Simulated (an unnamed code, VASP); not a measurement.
**One calculation of BAs, two programs**

The input INCAR:

```
PREC = Accurate
ENCUT = 600
EDIFF = 1E-6
ISMEAR = -1
SIGMA = 0.05
LREAL = False
LASPH = True
NELM = 80
ALGO = Normal
ISIF = 3
LWAVE = False
LCHARG = False
GGA = B5
ALDAX = 1.0
AGGAX = 1.0
AGGAC = 1.0
ALDAC = 0.0
IBRION = 2
NSW = 60
EDIFFG = -0.01
```

File KPOINTS:

```
Automatic mesh
0
Gamma
  12 8 6
```

Contents of POSCAR:

```
BAs
1.0
    2.1275493300      0.0000000000      0.0000000000
    0.0000000000      3.1740629400      0.0000000000
    0.0000000000      0.0000000000      4.9509801800
B As
1 1
Direct
    0.0000000000      0.5000000000      0.0000000000
    0.5000000000      0.5000000000      0.5000000000
```

input.yaml

```yaml
crystal:
  lattice:
    - [2.12754933, 0.0, 0.0]
    - [0.0, 3.17406294, 0.0]
    - [0.0, 0.0, 4.95098018]
  atoms:
    - { symbol: B, position: [0.0, 0.5, 0.0] }
    - { symbol: As, position: [0.5, 0.5, 0.5] }
hamiltonian:
  xc: blyp
  pseudopotentials: { kind: paw }
kpoints:
  mp_grid: { grid: [12, 8, 6] }
scf:
  occupations: { method: fermi_dirac, width: 0.05 }
output:
  forces: true
  stress: true
  eigenvalues: true
  write_density: true
  write_potential: true
  elf: true
  volumetric_format: npy
relax:
  f_tol: 0.01
  max_steps: 40
  cell: { stress_tol: 0.05 }
```

Alike in both runs: task relaxation of cell and atoms; functional BLYP; k mesh 12 × 8 × 6; occupations fermi-dirac, width 0.05 eV; no spin polarisation.

|  | VASP | unnamed code |
| --- | --- | --- |
| version | VASP 6.6.1 | unnamed code |
| potentials or method | VASP PAW PBE potentials, release 64 (B, As) | unnamed-code PAW |
| plane-wave cutoff (eV) | 600 | 420 |
| valence electrons in the cell | 8 | 18 |

The unnamed code gave:

* gap on the k mesh at the Fermi level, each at its own relaxed structure (eV): none
* relaxed volume (Å³/atom): 14.13
* relaxed cell length with the largest relative difference (Å): 2.741

**Question.** What did VASP give for the same quantities?

**Answer.** gap on the k mesh at the Fermi level, each at its own relaxed structure (eV): none; relaxed volume (Å³/atom): 14.18; relaxed cell length with the largest relative difference (Å): 2.746.

VASP's potentials were made for PBE, not for BLYP. A gap of «none» marks a metal or a gap that the smearing closes. VASP's potentials hold 8 valence electrons a cell and the unnamed code's 18, so a difference there can come from the potentials and not from the codes.

Noted on VASP's run: the volume moved by over 15 %. Noted on the unnamed code's run: the volume moved by over 15 %; the plane-wave basis is chosen anew once the cell has moved, so the energies of steps on either side of that aren't comparable.

Time and hardware:

- unnamed code: 64 s of wall time on 2 threads of an AMD EPYC 7R32 (Zen 2), started by `dft run input.yaml --threads 2 --pin off --max-ram 5632MiB --backend cpu --events-out ev --progress --plain --runs-dir out`.

Each run was timed once on a shared host, so it is rough. The unnamed code's time covers its whole relaxation, of 38 steps. The unnamed code was a development build.
